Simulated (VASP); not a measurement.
# TlAgS2 (R3m) in VASP: single point with PBE

Aim: the single point of TlAgS2 with PBE.

Everything below comes from runs of VASP 6.6.1. Logs are shortened: lines on timing, memory, paths and dates and some standing lists are left out, and cuts for length are marked.

## (1) The cell of the first run

The structure is trigonal, space group R3m (No. 160). Conventional cell: a = 4.198 Å, b = 4.198 Å, c = 20.342 Å, α = 90.00°, β = 90.00°, γ = 120.00°. Within 3.3 Å of Ag (site symmetry 3m) lie 4 S at 2.49 to 2.63 Å. Tl (site symmetry 3m) has 4 S at 2.49 to 2.66 Å within 3.3 Å. S (site symmetry 3m) has 1 Tl at 2.49 Å and 3 Ag at 2.49 Å within 3.3 Å. Within 3.5 Å of S (site symmetry 3m) lie 1 Ag at 2.63 Å and 3 Tl at 2.66 Å.

## (2) Single point, PBE

INCAR

```
SYSTEM = TlAgS2
PREC = Accurate ; ENCUT = 500
EDIFF = 1E-6 ; ISMEAR = -1
SIGMA = 0.02 ; LREAL = .False.
LASPH = .True. ; NELM = 120
ALGO = Normal ; ISIF = 2
LWAVE = .False. ; LCHARG = .False.
GGA = PE ; NBANDS = 26
GGA_COMPAT = .False.
```

KPOINTS

```
Automatic mesh
0
Gamma
  6 6 6
  0 0 0
```

POSCAR

```
TlAgS2
1.0
    2.0988951340      1.2117976706      6.7806300136
   -2.0988951340      1.2117976706      6.7806300136
    0.0000000000     -2.4235953412      6.7806300136
Ag Tl S
1 1 2
Direct
    1.0083351356      0.0083351356      0.0083351356
    0.4923072125      0.4923072125      0.4923072125
    0.3700971958      0.3700971958      0.3700971958
    0.8792604561      0.8792604561      0.8792604561
```

Potentials or basis: VASP PAW PBE potentials, release 64 (Ag, Tl_d, S).

On the command line:

```
> cat potpaw_PBE.64/Ag/POTCAR potpaw_PBE.64/Tl_d/POTCAR potpaw_PBE.64/S/POTCAR > POTCAR
> mpirun -np 1 vasp_std > vasp.out
```

OUTCAR:

```text
SYSTEM = TlAgS2
   PREC = Accurate
   ENCUT = 500
   EDIFF = 1E-6
   ISMEAR = -1
   LREAL = .False.
   LASPH = .True.
   NELM = 120
   ISIF = 2
   GGA = PE

 ion  position               nearest neighbor table
   1  0.008  0.008  0.008-   3 2.49   3 2.49   3 2.49   4 2.63
   2  0.492  0.492  0.492-   3 2.49   4 2.66   4 2.66   4 2.66
   3  0.370  0.370  0.370-   2 2.49   1 2.49   1 2.49   1 2.49
   4  0.879  0.879  0.879-   1 2.63   2 2.66   2 2.66   2 2.66

  LATTYP: Found a trigonal (rhomboedric) cell.
 ALAT       =     7.2007470279
 COS(alpha) =     0.8300753557

  Lattice vectors:

 A1 = (   2.0988951340,   1.2117976706,   6.7806300136)
 A2 = (  -2.0988951340,   1.2117976706,   6.7806300136)
 A3 = (   0.0000000000,  -2.4235953412,   6.7806300136)

Analysis of symmetry for initial positions (statically):
=====================================================================
 Subroutine PRICEL returns:
 Original cell was already a primitive cell.

 Routine SETGRP: Setting up the symmetry group for a
 trigonal (rhombohedral) supercell.

 Subroutine GETGRP returns: Found  6 space group operations
 (whereof  6 operations were pure point group operations)
 out of a pool of 12 trial point group operations.

The static configuration has the point symmetry C_3v.

Analysis of symmetry for dynamics (positions and initial velocities):
=====================================================================
 Subroutine PRICEL returns:
 Original cell was already a primitive cell.

 Routine SETGRP: Setting up the symmetry group for a
 trigonal (rhombohedral) supercell.

 Subroutine GETGRP returns: Found  6 space group operations
 (whereof  6 operations were pure point group operations)
 out of a pool of 12 trial point group operations.

The dynamic configuration has the point symmetry C_3v.

 Subroutine INISYM returns: Found  6 space group operations
 (whereof  6 operations are pure point group operations),
 and found     1 'primitive' translations

----------------------------------------------------------------------------------------

                                     Primitive cell

  volume of cell :     103.4766

  direct lattice vectors                    reciprocal lattice vectors
     2.098895134  1.211797671  6.780630014     0.238220572  0.137536712  0.049159640
    -2.098895134  1.211797671  6.780630014    -0.238220572  0.137536712  0.049159640
     0.000000000 -2.423595341  6.780630014     0.000000000 -0.275073423  0.049159640

  length of vectors
     7.200747028  7.200747028  7.200747028     0.279431670  0.279431670  0.279431670

  position of ions in fractional coordinates (direct lattice)
     0.008335136  0.008335136  0.008335136
     0.492307213  0.492307213  0.492307213
     0.370097196  0.370097196  0.370097196
     0.879260456  0.879260456  0.879260456

  ion indices of the primitive-cell ions
   primitive index   ion index
                 1           1
                 2           2
                 3           3
                 4           4

----------------------------------------------------------------------------------------

 KPOINTS: Automatic mesh

Automatic generation of k-mesh.
 Grid dimensions read from file:
 generate k-points for:    6    6    6

 Generating k-lattice:

  Cartesian coordinates                     Fractional coordinates (reciprocal lattice)
     0.039703429  0.022922785  0.008193273     0.166666667  0.000000000  0.000000000
    -0.039703429  0.022922785  0.008193273     0.000000000  0.166666667  0.000000000
     0.000000000 -0.045845571  0.008193273     0.000000000  0.000000000  0.166666667

  Length of vectors
     0.046571945  0.046571945  0.046571945

  Shift w.r.t. Gamma in fractional coordinates (k-lattice)
     0.000000000  0.000000000  0.000000000

 Subroutine IBZKPT returns following result:
 ===========================================

 Found     32 irreducible k-points:

 Following reciprocal coordinates:
            Coordinates               Weight
  0.000000  0.000000  0.000000      1.000000
  0.166667 -0.000000  0.000000      6.000000
  0.333333 -0.000000  0.000000      6.000000
  0.500000  0.000000  0.000000      3.000000
  0.166667  0.166667  0.000000      6.000000
  0.333333  0.166667  0.000000     12.000000
[... 16 lines left out ...]
  0.500000  0.500000  0.166667      6.000000
 -0.333333  0.500000  0.166667     12.000000
 [... further k-points ...]
   k-points           NKPTS =     32   k-points in BZ     NKDIM =     32   number of bands    NBANDS=     26
   number of dos      NEDOS =    301   number of ions     NIONS =      4
   total plane-waves  NPLWV = 157464
   dimension x,y,z NGX =    54 NGY =   54 NGZ =   54
   dimension x,y,z NGXF=   108 NGYF=  108 NGZF=  108
   ions per type =               1   1   2
   NGX,Y,Z   is equivalent  to a cutoff of  12.47, 12.47, 12.47 a.u.
   NGXF,Y,Z  is equivalent  to a cutoff of  24.93, 24.93, 24.93 a.u.
 SYSTEM =  TlAgS2
   PREC   = accura    normal or accurate (medium, high low for compatibility)
   ISTART =      0    job   : 0-new  1-cont  2-samecut
   ICHARG =      2    charge: 1-file 2-atom 10-const
   ISPIN  =      1    spin polarized calculation?
   LNONCOLLINEAR =      F non collinear calculations
   LSORBIT =      F    spin-orbit coupling
   LASPH  =      T    aspherical Exc in radial PAW
   ENCUT  =  500.0 eV  36.75 Ry    6.06 a.u.  13.13 13.13 13.13*2*pi/ulx,y,z
   NELM   =    120;   NELMIN=  2; NELMDL= -5     # of ELM steps
   EDIFF  = 0.1E-05   stopping-criterion for ELM
   LREAL  =      F    real-space projection
   EDIFFG = 0.1E-04   stopping-criterion for IOM
   NSW    =      0    number of steps for IOM
   IBRION =     -1    ionic relax: 0-MD 1-quasi-New 2-CG
   NFREE  =      0    steps in history (QN), initial steepest desc. (CG)
   ISIF   =      2    stress and relaxation
   ISYM   =      2    0-nonsym 1-usesym 2-fastsym
   POTIM  = 0.5000    time-step for ionic-motion
   TEBEG  =    0.0;   TEEND  =   0.0 temperature during run
   PSTRESS=    0.0 pullay stress
   NELECT =      36.0000    total number of electrons
   NUPDOWN=      -1.0000    fix difference up-down
   EMIN   =  10.00;   EMAX   =-10.00  energy-range for DOS
   EFERMI =   0.00;   METHOD = LEGACY
   ISMEAR =    -1;   SIGMA  =   0.02  broadening in eV -4-tet -1-fermi 0-gaus
   EFERMI_NEDOS =   21; number of points for ismear=-14 and -15
   IALGO  =     38    algorithm
   IMIX   =      4    mixing-type and parameters
     AMIX     =   0.40;   BMIX     =  1.00
     AMIX_MAG =   1.60;   BMIX_MAG =  1.00
  volume/ion in A,a.u.               =      25.87       174.57
  Fermi-wavevector in a.u.,A,eV,Ry     =   1.151405  2.175841 18.037713  1.325735
  Thomas-Fermi vector in A             =   2.288063
   LORBIT       =      0    0 simple, 1 ext, 2 COOP (PROOUT), +10 PAW based schemes
   GGA     = PE    functional components
   LHFCALC =     F    Hartree Fock is set to
   AEXX    =    0.0000 exact exchange contribution
   IVDW    =     0    specifies the selected vdW correction
   LEPSILON=     F    determine dielectric tensor
   LRPA    =     F    only Hartree local field effects (RPA)
 non-spin polarized calculation
  energy-cutoff  :      500.00
  volume of cell :      103.48
 maximum number of plane-waves:      2659
 NGX is ok and might be reduce to    54
   NGX = 27   NGY = 27   NGZ = 27

 number of electron      35.9999998 magnetization

 Free energy of the ion-electron system (eV)
  ---------------------------------------------------
  ext. energy  EPLUGINS =         0.00000000
  ---------------------------------------------------
  free energy    TOTEN  =       -13.58108374 eV

  energy without entropy =      -13.58046167  energy(sigma->0) =      -13.58077270

 E-fermi :   4.1584     XC(G=0):  -9.1136

 val. band max:        4.1311333242   @ k =   0.5000   0.5000   0.5000
 cond. band min:       4.2094425029   @ k =   0.1667  -0.0000   0.0000
 fundamental gap:      0.0783091786
 Fermi energy:         4.1584391396

 k-point     1 :       0.0000    0.0000    0.0000
  band No.  band energies     occupation
      1      -9.5034      2.00000
      2      -9.0689      2.00000
      3      -7.6405      2.00000
      4      -7.6405      2.00000
      5      -7.4411      2.00000
      6      -7.4411      2.00000
[... 18 lines left out ...]
     25      10.9597      0.00000
     26      10.9774      0.00000

 k-point     2 :       0.1667   -0.0000    0.0000
  band No.  band energies     occupation
      1      -9.4462      2.00000
      2      -9.0369      2.00000
      3      -7.6146      2.00000
      4      -7.5521      2.00000
      5      -7.4473      2.00000
      6      -7.4366      2.00000
[... 18 lines left out ...]
     25      11.1582      0.00000
     26      11.4551      0.00000

 k-point     3 :       0.3333   -0.0000    0.0000
  band No.  band energies     occupation
      1      -9.3592      2.00000
      2      -8.9618      2.00000
      3      -7.5750      2.00000
      4      -7.5005      2.00000
      5      -7.4135      2.00000
      6      -7.2526      2.00000
[... 18 lines left out ...]
     25      11.1910      0.00000
     26      12.3958      0.00000

 k-point     4 :       0.5000    0.0000    0.0000
  band No.  band energies     occupation
      1      -9.3304      2.00000
      2      -8.9177      2.00000
      3      -7.5630      2.00000
      4      -7.5115      2.00000
      5      -7.3931      2.00000
      6      -7.0736      2.00000
[... 18 lines left out ...]
     25      11.2884      0.00000
     26      12.7789      0.00000
[... 496 lines left out ...]
      1      -9.3333      2.00000
      2      -8.9159      2.00000
      3      -7.5771      2.00000
      4      -7.4859      2.00000
      5      -7.4169      2.00000
      6      -7.1020      2.00000
[... 18 lines left out ...]
     25      11.4956      0.00000
     26      11.7350      0.00000

 k-point    23 :       0.5000    0.5000    0.1667
  band No.  band energies     occupation
      1      -9.3538      2.00000
      2      -8.9557      2.00000
      3      -7.5750      2.00000
      4      -7.4983      2.00000
      5      -7.4134      2.00000
      6      -7.2312      2.00000
[... 18 lines left out ...]
     25      11.4558      0.00000
     26      12.8840      0.00000

 k-point    24 :      -0.3333    0.5000    0.1667
  band No.  band energies     occupation
      1      -9.3310      2.00000
      2      -8.9126      2.00000
      3      -7.5774      2.00000
      4      -7.4860      2.00000
      5      -7.4165      2.00000
      6      -7.0956      2.00000
[... 18 lines left out ...]
     25      11.6790      0.00000
     26      12.4083      0.00000

 [... further k-points ...]
[... 5 lines left out ...]
  --------------------------------------------------------------------------------------
  -------------------------------------------------------------------------------------
  Total        0.8794395      0.8794395      1.0609600      0.0000000      0.0000000      0.0000000
  in kB       13.6167792     13.6167792     16.4273474      0.0000000      0.0000000      0.0000000
  external PRESSURE =      14.5536353 kB  Pullay stress =       0.0000000 kB

 VOLUME and BASIS-vectors are now :
 -----------------------------------------------------------------------------
  energy-cutoff  :      500.00
  volume of cell :      103.48
      direct lattice vectors                 reciprocal lattice vectors
     2.098895134  1.211797671  6.780630014     0.238220572  0.137536712  0.049159640
    -2.098895134  1.211797671  6.780630014    -0.238220572  0.137536712  0.049159640
     0.000000000 -2.423595341  6.780630014     0.000000000 -0.275073423  0.049159640

 POSITION                                       TOTAL-FORCE (eV/Angst)
 -----------------------------------------------------------------------------------
      0.00000      0.00000      0.16955         0.000000      0.000000     -0.011137
      0.00000      0.00000     10.01446         0.000000      0.000000      0.067076
      0.00000      0.00000      7.52848         0.000000      0.000000     -0.174014
      0.00000      0.00000     17.88582         0.000000     -0.000000      0.118075
 -----------------------------------------------------------------------------------
    total drift:                                0.000000     -0.000000     -0.000269

  FREE ENERGIE OF THE ION-ELECTRON SYSTEM (eV)
  ---------------------------------------------------
  free  energy   TOTEN  =       -13.5810837350 eV

  energy  without entropy=      -13.5804616688  energy(sigma->0) =      -13.58077270
```

Run time: 5.3 min. Hardware: 1 thread of Intel Xeon 8481C, shared host; peak memory 0.4 GiB.

What came out:

```
Free energy            : -13.5811 eV
Pressure               : 1.5 GPa
Largest force          : 0.174 eV/Å
Band gap on the k mesh : zero (bands 18 and 19 overlap by 0.32 eV)
```

Forces in eV/Å, atoms in the order of the input:
```
Ag   0.000  0.000 -0.011
Tl   0.000  0.000  0.067
S    0.000  0.000 -0.174
S    0.000  0.000  0.118
```

Levels at points of the mesh, in eV from the Fermi level:
```tsv
k point	band 15	band 16	band 17	band 18	band 19	band 20	band 21	band 22
(0.00, 0.00, 0.00)	-2.13	-1.40	-0.63	0.24	0.24	2.22	4.48	4.48
(0.50, 0.00, 0.00)	-2.70	-2.52	-2.23	-1.24	1.05	3.13	4.57	5.41
(0.50, 0.50, 0.00)	-2.97	-2.63	-1.17	-1.01	0.26	2.36	3.96	5.28
(0.50, 0.50, 0.50)	-2.05	-2.05	-0.03	0.13	0.13	2.59	4.40	4.70
```

Caveat: spin-orbit coupling is left out, which moves the levels of the heavy elements.

The gap in the log of VASP goes by the Fermi energy; the results here count the filled bands.